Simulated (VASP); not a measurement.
# HfN (Fm-3m) in VASP: single point with PBE

Aim: the single point of HfN with PBE.

Program: VASP 6.6.1. These are calculated values, not measurements. Logs are shortened: lines on timing, memory, paths and dates and some standing lists are left out, and cuts for length are marked.

### Step 1. The cell of the first run

The structure is cubic, space group Fm-3m (No. 225). The conventional cell has a = 4.548 Å, b = 4.548 Å, c = 4.548 Å, α = 90.00°, β = 90.00°, γ = 90.00°. Within 3.0 Å of Hf (site symmetry m-3m) lie 6 N at 2.27 Å. Within 3.0 Å of N (site symmetry m-3m) lie 6 Hf at 2.27 Å.

### Step 2. Single point, PBE

INCAR reads:

```
ALGO = Normal ; EDIFF = 1E-6
ENCUT = 600 ; GGA = PE
GGA_COMPAT = False ; ISIF = 2
ISMEAR = 0 ; LASPH = True
LCHARG = False ; LREAL = False
LWAVE = False ; NBANDS = 14
NELM = 120 ; PREC = Accurate
SIGMA = 0.1
```

KPOINTS reads:

```
k-points
0
Gamma
  16 16 16
```

POSCAR reads:

```
HfN
1.0
    0.0000000000      2.2739805844      2.2739805844
    2.2739805844      0.0000000000      2.2739805844
    2.2739805844      2.2739805844      0.0000000000
Hf N
1 1
Direct
    0.0000000000      0.0000000000      0.0000000000
    0.5000000000      0.5000000000      0.5000000000
```

Potentials or basis: VASP PAW PBE potentials, release 64 (Hf_pv, N).

The run is started by

```bash
$ cat potpaw_PBE.64/Hf_pv/POTCAR potpaw_PBE.64/N/POTCAR > POTCAR
$ mpirun -np 1 vasp_std > vasp.out
```

OUTCAR:

```text
EDIFF = 1E-6
   ENCUT = 600
   GGA = PE
   ISIF = 2
   ISMEAR = 0
   LASPH = True
   LREAL = False
   NELM = 120
   PREC = Accurate

 ion  position               nearest neighbor table
   1  0.000  0.000  0.000-   2 2.27   2 2.27   2 2.27   2 2.27   2 2.27   2 2.27
   2  0.500  0.500  0.500-   1 2.27   1 2.27   1 2.27   1 2.27   1 2.27   1 2.27

  LATTYP: Found a face centered cubic cell.
 ALAT       =     4.5479611688

  Lattice vectors:

 A1 = (   0.0000000000,   2.2739805844,   2.2739805844)
 A2 = (   2.2739805844,   0.0000000000,   2.2739805844)
 A3 = (   2.2739805844,   2.2739805844,   0.0000000000)

Analysis of symmetry for initial positions (statically):
=====================================================================
 Subroutine PRICEL returns:
 Original cell was already a primitive cell.

 Routine SETGRP: Setting up the symmetry group for a
 face centered cubic supercell.

 Subroutine GETGRP returns: Found 48 space group operations
 (whereof 48 operations were pure point group operations)
 out of a pool of 48 trial point group operations.

The static configuration has the point symmetry O_h .

Analysis of symmetry for dynamics (positions and initial velocities):
=====================================================================
 Subroutine PRICEL returns:
 Original cell was already a primitive cell.

 Routine SETGRP: Setting up the symmetry group for a
 face centered cubic supercell.

 Subroutine GETGRP returns: Found 48 space group operations
 (whereof 48 operations were pure point group operations)
 out of a pool of 48 trial point group operations.

The dynamic configuration has the point symmetry O_h .

 Subroutine INISYM returns: Found 48 space group operations
 (whereof 48 operations are pure point group operations),
 and found     1 'primitive' translations

----------------------------------------------------------------------------------------

                                     Primitive cell

  volume of cell :      23.5175

  direct lattice vectors                    reciprocal lattice vectors
     0.000000000  2.273980584  2.273980584    -0.219878746  0.219878746  0.219878746
     2.273980584  0.000000000  2.273980584     0.219878746 -0.219878746  0.219878746
     2.273980584  2.273980584  0.000000000     0.219878746  0.219878746 -0.219878746

  length of vectors
     3.215894183  3.215894183  3.215894183     0.380841160  0.380841160  0.380841160

  position of ions in fractional coordinates (direct lattice)
     0.000000000  0.000000000  0.000000000
     0.500000000  0.500000000  0.500000000

  ion indices of the primitive-cell ions
   primitive index   ion index
                 1           1
                 2           2

----------------------------------------------------------------------------------------

 KPOINTS: k-points

Automatic generation of k-mesh.
 Grid dimensions read from file:
 generate k-points for:   16   16   16

 Generating k-lattice:

  Cartesian coordinates                     Fractional coordinates (reciprocal lattice)
    -0.013742422  0.013742422  0.013742422     0.062500000  0.000000000  0.000000000
     0.013742422 -0.013742422  0.013742422     0.000000000  0.062500000  0.000000000
     0.013742422  0.013742422 -0.013742422     0.000000000  0.000000000  0.062500000

  Length of vectors
     0.023802573  0.023802573  0.023802573

  Shift w.r.t. Gamma in fractional coordinates (k-lattice)
     0.000000000  0.000000000  0.000000000

 Subroutine IBZKPT returns following result:
 ===========================================

 Found    145 irreducible k-points:

 Following reciprocal coordinates:
            Coordinates               Weight
  0.000000  0.000000  0.000000      1.000000
  0.062500  0.000000  0.000000      8.000000
  0.125000  0.000000  0.000000      8.000000
  0.187500  0.000000  0.000000      8.000000
  0.250000  0.000000  0.000000      8.000000
  0.312500  0.000000  0.000000      8.000000
[... 16 lines left out ...]
 -0.125000  0.062500  0.000000     24.000000
 -0.062500  0.062500  0.000000     12.000000
 [... further k-points ...]
   k-points           NKPTS =    145   k-points in BZ     NKDIM =    145   number of bands    NBANDS=     14
   number of dos      NEDOS =    301   number of ions     NIONS =      2
   total plane-waves  NPLWV =  21952
   dimension x,y,z NGX =    28 NGY =   28 NGZ =   28
   dimension x,y,z NGXF=    56 NGYF=   56 NGZF=   56
   ions per type =               1   1
   NGX,Y,Z   is equivalent  to a cutoff of  14.47, 14.47, 14.47 a.u.
   NGXF,Y,Z  is equivalent  to a cutoff of  28.95, 28.95, 28.95 a.u.
 SYSTEM =  unknown system
   PREC   = accura    normal or accurate (medium, high low for compatibility)
   ISTART =      0    job   : 0-new  1-cont  2-samecut
   ICHARG =      2    charge: 1-file 2-atom 10-const
   ISPIN  =      1    spin polarized calculation?
   LNONCOLLINEAR =      F non collinear calculations
   LSORBIT =      F    spin-orbit coupling
   LASPH  =      T    aspherical Exc in radial PAW
   ENCUT  =  600.0 eV  44.10 Ry    6.64 a.u.   6.42  6.42  6.42*2*pi/ulx,y,z
   NELM   =    120;   NELMIN=  2; NELMDL= -5     # of ELM steps
   EDIFF  = 0.1E-05   stopping-criterion for ELM
   LREAL  =      F    real-space projection
[... 7 lines left out ...]
   TEBEG  =    0.0;   TEEND  =   0.0 temperature during run
   PSTRESS=    0.0 pullay stress
   NELECT =      15.0000    total number of electrons
   NUPDOWN=      -1.0000    fix difference up-down
   EMIN   =  10.00;   EMAX   =-10.00  energy-range for DOS
   EFERMI =   0.00;   METHOD = LEGACY
   ISMEAR =     0;   SIGMA  =   0.10  broadening in eV -4-tet -1-fermi 0-gaus
   EFERMI_NEDOS =   21; number of points for ismear=-14 and -15
   IALGO  =     38    algorithm
   IMIX   =      4    mixing-type and parameters
     AMIX     =   0.40;   BMIX     =  1.00
     AMIX_MAG =   1.60;   BMIX_MAG =  1.00
  volume/ion in A,a.u.               =      11.76        79.35
  Fermi-wavevector in a.u.,A,eV,Ry     =   1.409208  2.663017 27.019372  1.985868
  Thomas-Fermi vector in A             =   2.531288
   LORBIT       =      0    0 simple, 1 ext, 2 COOP (PROOUT), +10 PAW based schemes
   GGA     = PE    functional components
   LHFCALC =     F    Hartree Fock is set to
   AEXX    =    0.0000 exact exchange contribution
   IVDW    =     0    specifies the selected vdW correction
   LEPSILON=     F    determine dielectric tensor
   LRPA    =     F    only Hartree local field effects (RPA)
 non-spin polarized calculation
 Gauss-broadening in eV      SIGMA  =   0.10
  energy-cutoff  :      600.00
  volume of cell :       23.52
 maximum number of plane-waves:       817
 NGX is ok and might be reduce to    28
   NGX = 13   NGY = 13   NGZ = 13

 number of electron      15.0000000 magnetization

 Free energy of the ion-electron system (eV)
  ---------------------------------------------------
  ext. energy  EPLUGINS =         0.00000000
  ---------------------------------------------------
  free energy    TOTEN  =       -21.76066358 eV

  energy without entropy =      -21.75770195  energy(sigma->0) =      -21.75918277

 E-fermi :   8.2092     XC(G=0): -12.6286

 val. band max:        8.2085216561   @ k =  -0.1250   0.0625   0.0000
 cond. band min:       8.2124436599   @ k =   0.3750   0.1250   0.0000
 fundamental gap:      0.0039220039
 Fermi energy:         8.2091923140

 k-point     1 :       0.0000    0.0000    0.0000
  band No.  band energies     occupation
      1     -23.0224      2.00000
      2     -23.0224      2.00000
      3     -23.0224      2.00000
      4      -9.1840      2.00000
      5       5.2051      2.00000
      6       5.2051      2.00000
      7       5.2051      2.00000
      8       7.8727      2.00000
      9       7.8727      2.00000
     10       7.8727      2.00000
     11       9.8181      0.00000
     12      10.1292      0.00000
     13      10.1292      0.00000
     14      17.7254      0.00000

 k-point     2 :       0.0625    0.0000    0.0000
  band No.  band energies     occupation
      1     -23.0595      2.00000
      2     -23.0256      2.00000
      3     -23.0256      2.00000
      4      -9.0976      2.00000
      5       4.8014      2.00000
      6       4.9769      2.00000
      7       4.9769      2.00000
      8       7.9798      1.99882
      9       8.0041      1.99627
     10       8.0041      1.99627
     11      10.1141      0.00000
     12      10.4250      0.00000
     13      10.4250      0.00000
     14      18.0255      0.00000

 k-point     3 :       0.1250    0.0000    0.0000
  band No.  band energies     occupation
      1     -23.1635      2.00000
      2     -23.0345      2.00000
      3     -23.0345      2.00000
      4      -8.8488      2.00000
      5       3.8999      2.00000
      6       4.4464      2.00000
      7       4.4464      2.00000
      8       8.1618      1.49762
      9       8.3505      0.04571
     10       8.3505      0.04571
     11      10.8623      0.00000
     12      11.1965      0.00000
     13      11.1965      0.00000
     14      18.8583      0.00000
[... 324 lines left out ...]
 k-point    23 :      -0.1250    0.0625    0.0000
  band No.  band energies     occupation
      1     -23.2239      2.00000
      2     -23.0663      2.00000
      3     -23.0299      2.00000
      4      -8.6717      2.00000
      5       3.3157      2.00000
      6       3.9911      2.00000
      7       4.4145      2.00000
      8       8.2085      1.00757
      9       8.3263      0.09764
     10       9.0232      0.00000
     11      10.5948      0.00000
     12      11.8435      0.00000
     13      12.1308      0.00000
     14      19.4436      0.00000

 k-point    24 :      -0.0625    0.0625    0.0000
  band No.  band energies     occupation
      1     -23.1109      2.00000
      2     -23.0448      2.00000
      3     -23.0243      2.00000
      4      -8.9588      2.00000
      5       4.1984      2.00000
      6       4.5619      2.00000
      7       4.8646      2.00000
      8       8.0305      1.98848
      9       8.0430      1.98122
     10       8.4671      0.00027
     11      10.1494      0.00000
     12      10.9269      0.00000
     13      11.1347      0.00000
     14      18.5012      0.00000

 [... further k-points ...]

------------------------ aborting loop because EDIFF is reached ----------------------------------------

  FORCE on cell =-STRESS in cart. coord.  units (eV):
  Direction    XX          YY          ZZ          XY          YZ          ZX
  --------------------------------------------------------------------------------------
  -------------------------------------------------------------------------------------
  Total       -0.3639472     -0.3639472     -0.3639472      0.0000000      0.0000000      0.0000000
  in kB      -24.7946935    -24.7946935    -24.7946935      0.0000000      0.0000000      0.0000000
  external PRESSURE =     -24.7946935 kB  Pullay stress =       0.0000000 kB

 VOLUME and BASIS-vectors are now :
 -----------------------------------------------------------------------------
  energy-cutoff  :      600.00
  volume of cell :       23.52
      direct lattice vectors                 reciprocal lattice vectors
     0.000000000  2.273980584  2.273980584    -0.219878746  0.219878746  0.219878746
     2.273980584  0.000000000  2.273980584     0.219878746 -0.219878746  0.219878746
     2.273980584  2.273980584  0.000000000     0.219878746  0.219878746 -0.219878746

 POSITION                                       TOTAL-FORCE (eV/Angst)
 -----------------------------------------------------------------------------------
      0.00000      0.00000      0.00000        -0.000000      0.000000     -0.000000
      2.27398      2.27398      2.27398         0.000000     -0.000000      0.000000
 -----------------------------------------------------------------------------------
    total drift:                                0.000000      0.000000      0.000000

  FREE ENERGIE OF THE ION-ELECTRON SYSTEM (eV)
  ---------------------------------------------------
  free  energy   TOTEN  =       -21.7606635807 eV

  energy  without entropy=      -21.7577019535  energy(sigma->0) =      -21.75918277
```

Wall time 79 s (1 thread of AMD EPYC 7R13, shared host); peak memory 0.18 GiB.

What came out:

```
Free energy            : -21.7607 eV
Pressure               : -2.5 GPa
Band gap on the k mesh : zero (an odd number of electrons rules out a gap without spin polarisation)
```

Caveat: spin-orbit coupling is left out, which moves the levels of the heavy elements.
